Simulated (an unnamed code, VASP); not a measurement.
# Two plane-wave programs on MgO

```xyz
4
Lattice="3.3353 0.0000 0.0000 -1.6677 2.8885 0.0000 0.0000 0.0000 4.3011" Properties=species:S:1:pos:R:3 pbc="T T T"
Mg    1.6677    0.9628    3.2258
Mg    0.0000    1.9256    1.0753
O     1.6677    0.9628    1.0753
O     0.0000    1.9256    3.2258
```

Change from the starting cell: epitaxial_xy strain -4.3%.

Alike in both runs: task single point; functional HSE06; k mesh 6 × 6 × 4; no spin polarisation.

|  | VASP | unnamed code |
| --- | --- | --- |
| version | VASP 6.6.1 | unnamed code |
| potentials or method | VASP PAW PBE potentials, release 64 (Mg, O) | plane waves, PAW |
| plane-wave cutoff (eV) | 520 | 420 |
| occupations | gaussian, width 0.01 eV | fixed |
| valence electrons in the cell | 16 | 32 |

|  | VASP | unnamed code | unnamed code less VASP |
| --- | --- | --- | --- |
| gap on the k mesh at the Fermi level (eV) | 5.29 | 5.32 | +0.030 |
| pressure (GPa) | 10.4 | 10.4 | -0.01 |
| traceless stress, the component that is largest in VASP (GPa) | -10.40 | -10.15 | +0.252 |

VASP's potentials hold 16 valence electrons a cell and the unnamed code's 32, so a difference there can come from the potentials and not from the codes. The unnamed code's warnings: stress exchange threshold loose, stress scf threshold loose.

Run times:

- unnamed code: 18 s of wall time on 4 threads of an Arm Neoverse V1, started by `dft run input.yaml --threads 4 --pin off --max-ram 4608MiB --backend cpu --events-out ev --progress --plain --runs-dir out`.

Each run was timed once on a host shared with other jobs, which can slow it. A run may also have computed things that aren't shown. The unnamed code was a development build. These times show the scale of the cost.
